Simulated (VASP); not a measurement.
Input of a VASP 6.6.1 run:

Contents of INCAR:

```
SYSTEM = GaAs
PREC     = Accurate       ! precision mode
ENCUT    = 400            ! plane-wave cutoff, eV
EDIFF    = 1E-6           ! SCF threshold, eV
ISMEAR   = 0              ! smearing method
SIGMA    = 0.02           ! smearing width, eV
LREAL    = .FALSE.        ! projectors in reciprocal space
LASPH    = .TRUE.         ! aspherical terms in the spheres
NELM     = 120            ! most SCF steps
ALGO     = Normal         ! electronic algorithm
ISIF     = 2              ! what is computed and relaxed
LWAVE    = .FALSE.        ! write WAVECAR
LCHARG   = .FALSE.        ! write CHGCAR
LDIPOL   = .TRUE.       
IDIPOL   = 3            
DIPOL    = 0.5 0.5 0.500
NBANDS   = 16             ! bands
GGA_COMPAT= .FALSE.      
NELMDL   = -8
```

The input KPOINTS:

```
Automatic mesh
0
G
  12 12 1
  0 0 0
```

The input POSCAR:

```
GaAs
1.0
    4.0870000000      0.0000000000      0.0000000000
   -2.0435000000      3.5394458253      0.0000000000
    0.0000000000      0.0000000000     28.0000000000
Ga As
1 1
Direct
    0.3333333333      0.6666666667      0.5101964286
    0.6666666667      0.3333333333      0.4898035714
```

Potentials or basis: VASP PAW LDA potentials, release 64 (Ga_d, As).

Run with:

```sh
$ cat potpaw_LDA.64/Ga_d/POTCAR potpaw_LDA.64/As/POTCAR > POTCAR
$ mpirun -np 1 vasp_std > vasp.out
```

Question: What does it give for the largest force?

Answer: 0.238 eV/Å.

Question: Estimate the band gap on the k mesh.

Answer: 0.73 eV (least direct gap 0.95 eV).

Forces on the atoms (eV/Å):
```
Ga   0.000  0.000 -0.238
As   0.000  0.000  0.238
```

Caveat: semilocal functionals underestimate gaps, and a narrow one can read as zero.

The LDA single point behind this (2 atoms in its input) took 2 min on one MPI rank of Intel Xeon 8481C. The host was shared with other jobs.
